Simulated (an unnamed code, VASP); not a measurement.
Li2S: VASP beside the unnamed code

```
CELL_PARAMETERS angstrom
0.00000 2.84529 2.84529
2.84529 0.00000 2.84529
2.84529 2.84529 0.00000
ATOMIC_POSITIONS crystal
S 0.00000 0.00000 0.00000
Li 0.25000 0.25000 0.25000
Li 0.75000 0.75000 0.75000
```

Alike in both runs: task single point; functional HSE06; k mesh 6 × 6 × 6; no spin polarisation.

```csv
,VASP,unnamed code
version,VASP 6.6.1,unnamed code
potentials or method,"VASP PAW PBE potentials, release 64 (S, Li_sv)","plane waves, PAW"
plane-wave cutoff (eV),650,420
occupations,"gaussian, width 0.01 eV",fixed
valence electrons in the cell,12,12
```

```csv
,VASP,unnamed code,unnamed code less VASP
gap on the k mesh at the Fermi level (eV),4.33,4.34,+0.005
pressure (GPa),-0.6,-0.4,+0.19
```

The unnamed code's warnings: stress exchange threshold loose, stress scf threshold loose.

Cost of the runs:

|  | VASP | unnamed code |
| --- | --- | --- |
| wall time | not given | 13 s |
| run on | 1 core | 4 threads |
| processor | Intel Xeon Platinum 8375C (Ice Lake) | Intel Xeon 6975P-C (Granite Rapids) |
| launch command | `mpirun -np 1 vasp_std > vasp.out` | `dft run input.yaml --threads 4 --pin off --max-ram 7372MiB --backend cpu --events-out ev --progress --plain --runs-dir out` |

Each run was timed once on a host shared with other jobs, which can slow it. A run may also have computed things that aren't shown. The unnamed code was a development build. These times show the scale of the cost.
